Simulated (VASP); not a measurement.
# ScPd (R3m) in VASP: a series of runs, part 2 of 2

VASP 6.6.1. Earlier steps stand in the parts before.

### 4 Single point, LDA (shortest bond scaled by 0.64)

INCAR reads:

```
SYSTEM = ScPd
ALGO = Normal
EDIFF = 1E-6
ENCUT = 520
ISIF = 2
ISMEAR = -1
LASPH = .True.
LCHARG = .False.
LREAL = .False.
LWAVE = .False.
NBANDS = 18
NELM = 80
PREC = Accurate
SIGMA = 0.05
```

KPOINTS reads:

```
k-points
0
Gamma
  9 9 9
  0 0 0
```

POSCAR reads:

```
ScPd
1.0
    3.2830000000      0.0000000000      0.0000000000
    0.0000000000      3.2830000000      0.0000000000
    0.0000000000      0.0000000000      3.2830000000
Sc Pd
1 1
Direct
    0.4100000000      0.4100000000      0.4100000000
    0.0900000000      0.0900000000      0.0900000000
```

Potentials or basis: VASP PAW LDA potentials, release 64 (Sc_sv, Pd).

On the command line:

```
> cat potpaw_LDA.64/Sc_sv/POTCAR potpaw_LDA.64/Pd/POTCAR > POTCAR
> mpirun -np 1 vasp_std > vasp.out
```

OUTCAR:

```text
SYSTEM = ScPd
   EDIFF = 1E-6
   ENCUT = 520
   ISIF = 2
   ISMEAR = -1
   LASPH = .True.
   LREAL = .False.
   NELM = 80
   PREC = Accurate

 ion  position               nearest neighbor table
   1  0.410  0.410  0.410-   2 1.82   2 2.68   2 2.68   2 2.68   2 3.33   2 3.33   2 3.33
   2  0.090  0.090  0.090-   1 1.82   1 2.68   1 2.68   1 2.68   1 3.33   1 3.33   1 3.33

  LATTYP: Found a simple cubic cell.
 ALAT       =     3.2830000000

  Lattice vectors:

 A1 = (   3.2830000000,   0.0000000000,   0.0000000000)
 A2 = (   0.0000000000,   3.2830000000,   0.0000000000)
 A3 = (   0.0000000000,   0.0000000000,   3.2830000000)

Analysis of symmetry for initial positions (statically):
=====================================================================
 Subroutine PRICEL returns:
 Original cell was already a primitive cell.

 Routine SETGRP: Setting up the symmetry group for a
 simple cubic supercell.

 Subroutine GETGRP returns: Found  6 space group operations
 (whereof  6 operations were pure point group operations)
 out of a pool of 48 trial point group operations.

The static configuration has the point symmetry C_3v.

[... 157 lines left out ...]
  energy without entropy =      -11.07279225  energy(sigma->0) =      -11.07813094

 E-fermi :   7.3597     XC(G=0): -11.7622

 val. band max:        7.3427335563   @ k =   0.4444   0.4444   0.2222
 cond. band min:       7.3744692191   @ k =   0.4444   0.3333   0.2222
 fundamental gap:      0.0317356628
 Fermi energy:         7.3597479979

 k-point     1 :       0.0000    0.0000    0.0000
  band No.  band energies     occupation
      1     -41.4275      2.00000
      2     -20.9373      2.00000
      3     -20.3292      2.00000
      4     -20.3292      2.00000
      5       0.4534      2.00000
      6       1.0534      2.00000
[... 481 lines left out ...]
      5       1.1139      2.00000
      6       1.7952      2.00000
[... 10 lines left out ...]
     17      14.2656      0.00000
     18      14.7592      0.00000

 [... further k-points ...]

------------------------ aborting loop because EDIFF is reached ----------------------------------------

  FORCE on cell =-STRESS in cart. coord.  units (eV):
  Direction    XX          YY          ZZ          XY          YZ          ZX
  --------------------------------------------------------------------------------------
  -------------------------------------------------------------------------------------
  Total       10.0052322     10.0052322     10.0052322      7.2555124      7.2555124      7.2555124
  in kB      453.0280653    453.0280653    453.0280653    328.5231822    328.5231822    328.5231822
  external PRESSURE =     453.0280653 kB  Pullay stress =       0.0000000 kB

 VOLUME and BASIS-vectors are now :
 -----------------------------------------------------------------------------
  energy-cutoff  :      520.00
  volume of cell :       35.38
      direct lattice vectors                 reciprocal lattice vectors
     3.283000000  0.000000000  0.000000000     0.304599452  0.000000000  0.000000000
     0.000000000  3.283000000  0.000000000     0.000000000  0.304599452  0.000000000
     0.000000000  0.000000000  3.283000000     0.000000000  0.000000000  0.304599452

 POSITION                                       TOTAL-FORCE (eV/Angst)
 -----------------------------------------------------------------------------------
      1.34603      1.34603      1.34603         8.583429      8.583429      8.583429
      0.29547      0.29547      0.29547        -8.583429     -8.583429     -8.583429
 -----------------------------------------------------------------------------------
    total drift:                               -0.001279     -0.001279     -0.001277

  FREE ENERGIE OF THE ION-ELECTRON SYSTEM (eV)
  ---------------------------------------------------
  free  energy   TOTEN  =       -11.0834696234 eV

  energy  without entropy=      -11.0727922498  energy(sigma->0) =      -11.07813094
```

OSZICAR:

```text
N       E                     dE             d eps       ncg     rms          rms(c)
DAV:   1     0.197742670976E+03    0.19774E+03   -0.10232E+04  3132   0.123E+03
DAV:   2    -0.340379272116E+01   -0.20115E+03   -0.19402E+03  3094   0.371E+02
DAV:   3    -0.115287722267E+02   -0.81250E+01   -0.79294E+01  4134   0.921E+01
DAV:   4    -0.116982408440E+02   -0.16947E+00   -0.16904E+00  4444   0.123E+01
DAV:   5    -0.117025493530E+02   -0.43085E-02   -0.43081E-02  4006   0.149E+00    0.244E+01
DAV:   6    -0.112163026345E+02    0.48625E+00   -0.73978E-01  4496   0.150E+01    0.125E+01
DAV:   7    -0.111247050629E+02    0.91598E-01   -0.52118E-01  3446   0.676E+00    0.357E+00
DAV:   8    -0.110857636451E+02    0.38941E-01   -0.14108E-01  4770   0.516E+00    0.852E-01
DAV:   9    -0.110836169828E+02    0.21467E-02   -0.98787E-03  4634   0.167E+00    0.195E-01
DAV:  10    -0.110834803694E+02    0.13661E-03   -0.80189E-04  4702   0.222E-01    0.454E-02
DAV:  11    -0.110834702186E+02    0.10151E-04   -0.46019E-05  4676   0.986E-02    0.168E-02
DAV:  12    -0.110834696234E+02    0.59526E-06   -0.49630E-06  3772   0.343E-02
   1 F= -.11083470E+02 E0= -.11078131E+02  d E =-.106774E-01
```

stdout:

```text
POSCAR found type information on POSCAR ScPd
 POSCAR found :  2 types and       2 ions
 scaLAPACK will be used
 LDA part: xc-table for (Slater(with rela. corr.)+CA(PZ))
 , standard interpolation
 POSCAR, INCAR and KPOINTS ok, starting setup
 FFT: planning ... GRIDC
 FFT: planning ... GRID_SOFT
 FFT: planning ... GRID
 WAVECAR not read
 entering main loop
```

It took 22 s on 1 thread of Intel Xeon Platinum 8259CL at 2.50GHz (Skylake/Cascade Lake), shared host; peak memory 0.17 GiB.

Results:

| Quantity | Value |
| --- | --- |
| Free energy | -11.0835 eV |
| Pressure | 45.3 GPa |
| Largest force | 14.867 eV/Å |
| Band gap on the k mesh | zero (an odd number of electrons rules out a gap without spin polarisation) |

Forces on the atoms (eV/Å):
```
Sc   8.583  8.583  8.583
Pd  -8.583 -8.583 -8.583
```

Stress tensor (GPa, compression positive):
```
45.30 32.85 32.85
32.85 45.30 32.85
32.85 32.85 45.30
```

Caveat: the cell differs from its parent crystal (shortest bond scaled by 0.64); atoms lie so close that the PAW spheres overlap strongly, which falsifies energies and pressures; the cell stands under pressure; forces of over 1 eV/Å act on the atoms, so gaps and moduli don't describe the material at rest.

### 5 Single point, LDA (shortest bond scaled by 0.58)

INCAR, as its differences from that of step 4:

```diff
@@ -11,3 +11,3 @@
 NBANDS = 18
-NELM = 80
+NELM = 100
 PREC = Accurate
```

KPOINTS is that of step 4.

POSCAR reads:

```
ScPd
1.0
    3.2830000000      0.0000000000      0.0000000000
    0.0000000000      3.2830000000      0.0000000000
    0.0000000000      0.0000000000      3.2830000000
Sc Pd
1 1
Direct
    0.3950000000      0.3950000000      0.3950000000
    0.1050000000      0.1050000000      0.1050000000
```

On the command line:

```
> cat potpaw_LDA.64/Sc_sv/POTCAR potpaw_LDA.64/Pd/POTCAR > POTCAR
> mpirun -np 1 vasp_std > vasp.out
```

It took 22 s on 1 thread of Intel Xeon Platinum 8259CL at 2.50GHz (Skylake/Cascade Lake), shared host; peak memory 0.17 GiB.

It converged, with:

```yaml
Free_energy: -7.5233 eV
Pressure: 78.5 GPa
Largest_force: 28.546 eV/Å
Band_gap_on_the_k_mesh: zero (an odd number of electrons rules out a gap without spin polarisation)
```

Forces on the atoms (eV/Å):
```
Sc   16.481  16.481  16.481
Pd  -16.481 -16.481 -16.481
```

Stress tensor (GPa, compression positive):
```
78.55 62.50 62.50
62.50 78.55 62.50
62.50 62.50 78.55
```

Levels at points of the mesh, in eV from the Fermi level:
```tsv
k point	band 7	band 8	band 9	band 10	band 11	band 12	band 13	band 14
(0.00, 0.00, 0.00)	-7.20	-5.25	-5.25	-4.51	0.53	0.53	3.71	3.71
```

Caveat: the cell differs from its parent crystal (shortest bond scaled by 0.58); atoms lie so close that the PAW spheres overlap strongly, which falsifies energies and pressures; the cell stands under pressure; forces of over 1 eV/Å act on the atoms, so gaps and moduli don't describe the material at rest.

### 6 Overview

```tsv
cell	gap on the mesh (eV)	pressure (GPa)	largest force (eV/Å)
as given, shortest bond scaled by 0.94	none	-4.5	0.48
as given, shortest bond scaled by 0.76	none	12.1	4.40
as given, shortest bond scaled by 0.64	none	45.3	14.87
as given, shortest bond scaled by 0.58	none	78.5	28.55
```

Alike in all rows: task single point; level LDA; potentials or basis VASP PAW LDA potentials, release 64 (Sc_sv, Pd); no spin polarisation; k mesh 9 × 9 × 9; cutoff (eV) 520; smearing fermi-dirac 0.05 eV.

Caveats: the cell stands under pressure (at least some runs); forces of over 1 eV/Å act on the atoms, so gaps and moduli don't describe the material at rest (at least some runs); atoms lie so close that the PAW spheres overlap strongly, which falsifies energies and pressures (at least some runs); the cell stands under tension (at least some runs).

Total energies depend on the potentials used, so only differences within one code and one set of settings carry meaning.
